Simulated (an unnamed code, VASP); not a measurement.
## Mg2SO in VASP and in the unnamed code

```
O S Mg
1.0
     3.43674    0.00000    0.00000
    -1.71837    2.97631    0.00000
     0.00000    0.00000    5.92297
O S Mg
1 1 2
Cartesian
  1.7184 0.9921 -0.0011
  0.0000 1.9842 2.8849
  1.7184 0.9921 3.9997
  0.0000 1.9842 0.5203
```

Change from the starting cell: biaxial_xy strain -5.2%.

Alike in both runs: task single point; functional HSE06; k mesh 6 × 6 × 4; no spin polarisation.

|  | VASP | unnamed code |
| --- | --- | --- |
| version | VASP 6.6.1 | unnamed code |
| potentials or method | VASP PAW PBE potentials, release 64 (O, S, Mg) | plane waves, PAW |
| plane-wave cutoff (eV) | 520 | 420 |
| occupations | gaussian, width 0.01 eV | fixed |
| valence electrons in the cell | 16 | 32 |

|  | VASP | unnamed code | unnamed code less VASP |
| --- | --- | --- | --- |
| gap on the k mesh at the Fermi level (eV) | 2.21 | 2.23 | +0.023 |
| pressure (GPa) | 9.6 | 9.7 | +0.12 |
| traceless stress, the component that is largest in VASP (GPa) | -2.31 | -2.38 | -0.076 |
| rms of the force components (eV/Å) | 0.006 | 0.014 | +0.0080 |

Atom by atom the forces differ by 0.010 eV/Å (rms over components). VASP's potentials hold 16 valence electrons a cell and the unnamed code's 32, so a difference there can come from the potentials and not from the codes. The unnamed code's warnings: stress exchange threshold loose, stress scf threshold loose.

Run times:

- unnamed code: 37 s of wall time on 4 threads (processor not recorded), started by `dft run input.yaml --threads 4 --pin off --max-ram 3686MiB --backend cpu --events-out ev --progress --plain --runs-dir out`.

Each run was timed once on a host shared with other jobs, which can slow it. A time includes anything else that the run computed. The unnamed code was a development build.
